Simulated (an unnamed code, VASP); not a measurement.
# CdTe: VASP beside the unnamed code

POSCAR

```
CdTe
1.0
    0.0000000000      3.2471555647      3.2471555647
    3.2471555647      0.0000000000      3.2471555647
    3.2471555647      3.2471555647      0.0000000000
Cd Te
1 1
Direct
    0.0000000000      0.0000000000      0.0000000000
    0.2500000000      0.2500000000      0.2500000000
```

INCAR.step1

```
SYSTEM = CdTe
ALGO = Normal ; EDIFF = 1E-5
ENCUT = 520 ; GGA = PE
ISIF = 2 ; ISMEAR = 0
LASPH = .True. ; LREAL = .False.
LWAVE = .True. ; NBANDS = 16
NELM = 80 ; PREC = Accurate
SIGMA = 0.01
```

INCAR.step2

```
SYSTEM = CdTe
ALGO = Normal ; EDIFF = 1E-6
ENCUT = 520 ; GGA = PE
HFSCREEN = 0.2079 ; ISIF = 2
ISMEAR = 0 ; ISTART = 1
LASPH = .True. ; LCHARG = .True.
LELF = .True. ; LHFCALC = .True.
LREAL = .False. ; LVHAR = .True.
LWAVE = .False. ; NBANDS = 16
NELM = 80 ; PREC = Accurate
PRECFOCK = Normal ; SIGMA = 0.01
```

File KPOINTS:

```
k-points
0
Gamma
  4 4 4
  0 0 0
```

Input for the unnamed code:

```yaml
crystal:
  lattice:
    - [0.0, 3.2471555647, 3.2471555647]
    - [3.2471555647, 0.0, 3.2471555647]
    - [3.2471555647, 3.2471555647, 0.0]
  atoms:
    - { symbol: Cd, position: [0.0, 0.0, 0.0] }
    - { symbol: Te, position: [0.25, 0.25, 0.25] }
kpoints:
  mp_grid: { grid: [4, 4, 4] }
  band_path:
    path:
      - [0.0, 0.0, 0.0]
      - [-0.5, -0.5, 0.0]
      - [-0.375, -0.375, 0.25]
      - [-0.375, 0.0, 0.375]
      - [0.0, 0.0, 0.5]
      - [-0.5, -0.25, 0.25]
    npoints: 1
hamiltonian:
  xc: hse06
scf:
  occupations: { method: fixed }
  n_extra_bands: 4
output:
  forces: true
  stress: true
  eigenvalues: true
```

Change from the starting cell: hydrostatic strain -1.0%.

Alike in both runs: task single point; functional HSE06; k mesh 4 × 4 × 4; no spin polarisation.

|  | VASP | unnamed code |
| --- | --- | --- |
| version | VASP 6.6.1 | unnamed code |
| potentials or method | VASP PAW PBE potentials, release 64 (Cd, Te) | plane waves, PAW |
| plane-wave cutoff (eV) | 520 | 420 |
| occupations | gaussian, width 0.01 eV | fixed |
| valence electrons in the cell | 18 | 36 |

|  | VASP | unnamed code | unnamed code less VASP |
| --- | --- | --- | --- |
| gap on the k mesh at the Fermi level (eV) | 1.54 | 1.63 | +0.087 |
| pressure (GPa) | 1.5 | 1.6 | +0.03 |

VASP's potentials hold 18 valence electrons a cell and the unnamed code's 36, so a difference there can come from the potentials and not from the codes. The unnamed code's warnings: stress exchange threshold loose, stress scf threshold loose.

Neither program's run includes spin-orbit coupling.

How long it took:

- unnamed code: 36 s of wall time on 4 threads of an Intel Xeon at 2.7 GHz, started by `dft run input.yaml --threads 4 --pin off --max-ram 4608MiB --backend cpu --events-out ev --progress --plain --runs-dir out`.

Each time is that of a single run on a shared host, so it is rough. A time includes anything else that the run computed. The unnamed code was a development build.
